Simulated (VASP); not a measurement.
A run of VASP 6.6.1:

File INCAR:

```
SYSTEM = InSb
PREC = Accurate ; ENCUT = 400
EDIFF = 1E-6 ; ISMEAR = 0
SIGMA = 0.05 ; LREAL = .FALSE.
LASPH = .TRUE. ; NELM = 120
ALGO = Normal ; ISIF = 2
LWAVE = .FALSE. ; LCHARG = .FALSE.
LDIPOL = .TRUE. ; IDIPOL = 3
DIPOL = 0.5 0.5 0.377 ; GGA = PE
IVDW = 12 ; NBANDS = 26
GGA_COMPAT = .FALSE. ; NELMDL = -8
```

The input KPOINTS:

```
Automatic mesh
0
G
  6 6 1
  0 0 0
```

POSCAR

```
InSb
1.0
    4.6453220953      0.0000000000      0.0000000000
   -2.3226610477      4.0229669433      0.0000000000
    0.0000000000      0.0000000000     19.0491157136
In Sb
2 2
Direct
    0.3333333333      0.6666666667      0.2768925307
    0.2222222222      1.6666666667      0.5170379487
    0.6666666667      0.3333333333      0.2362314381
    0.5555555556      1.3333333333      0.4763768562
```

Potentials or basis: VASP PAW PBE potentials, release 64 (In_d, Sb).

Command:

```bash
$ cat potpaw_PBE.64/In_d/POTCAR potpaw_PBE.64/Sb/POTCAR > POTCAR
$ mpirun -np 1 vasp_std > vasp.out
```

Hardware: 1 thread of AMD EPYC 9R45 96-Core Processor (Zen 5) (shared host).

Task: How long does it take, and how much memory?

Result: It took 2 min on 1 thread of AMD EPYC 9R45 96-Core Processor (Zen 5) (shared host), peak memory 0.37 GiB. Counts: scf iterations 25, k points 20.
